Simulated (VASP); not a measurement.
The system is InCuO.

```
In Cu O
1.0
     4.70729    0.00000    0.00000
    -2.35365    4.07663    0.00000
     0.00000    0.00000    5.75613
In Cu O
2 2 2
Direct
  0.66667 0.33333 0.25000
  0.33333 0.66667 0.75000
  0.00000 0.00000 0.25000
  0.00000 0.00000 0.75000
  0.33333 0.66667 0.25000
  0.66667 0.33333 0.75000
```

The cell was generated, and may not be a known phase.

| Item | Value |
| --- | --- |
| Program | VASP 6.6.1 |
| Task | relaxation of cell and atoms |
| Functional | PBE |
| Potentials or basis | VASP PAW PBE potentials, release 64 (In_d, Cu, O) |
| Cutoff | 600 eV |
| k mesh | 3 × 3 × 2 |
| Occupations | gaussian, width 0.15 eV |
| Spin | collinear spin |
| Starting moments | [0.0, 0.0, 1.0, 1.0, 0.0, 0.0] μB |

At the start: pressure -10.9 GPa; volume 18.41 Å³/atom.

How do energy, volume and symmetry change on relaxing?

Over 9 steps the energy falls by 255.7 meV/atom and the volume is 14.77 Å³/atom (-19.7 %); space group P6_3/mmc (No. 194, to 0.1 Å) before and after; moment 0.00 μB per cell.

Step by step:
```
step  energy change (eV)  largest force (eV/Å)  pressure (GPa)  volume (Å³)
   1              0.0000                0.0000          -10.87       110.46
   2             -0.8828                0.0000           -1.37        91.66
   3             -0.8963                0.0000            0.45        89.74
   4             -1.1825                0.0000            1.65        86.86
   5             -0.6202                0.0000           22.83        77.08
   6             -1.3283                0.0000            3.54        84.78
   7             -1.3569                0.0000            8.51        81.73
   8             -1.3802                0.0000            6.14        82.98
   9             -1.5344                0.0000            0.16        88.65
```

Final structure:
```xyz
6
Lattice="4.7187 0.0000 0.0000 -2.3594 4.0866 0.0000 0.0000 0.0000 4.5972" Properties=species:S:1:pos:R:3 pbc="T T T"
In    2.3594    1.3622    1.1493
In    0.0000    2.7244    3.4479
Cu    0.0000    0.0000    1.1493
Cu    0.0000    0.0000    3.4479
O     0.0000    2.7244    1.1493
O     2.3594    1.3622    3.4479
```

Caveat: the k points lie up to 0.68 Å⁻¹ apart in the final cell; the volume moved by over 15 % at a fixed basis, so the end points are rough.

The PBE cell relaxation behind this (6 atoms in its input) took 19 min of wall time on one MPI rank of virtual AMD Turin. Command: `mpirun -np 1 vasp_std > vasp.out`. The host was shared with other jobs.
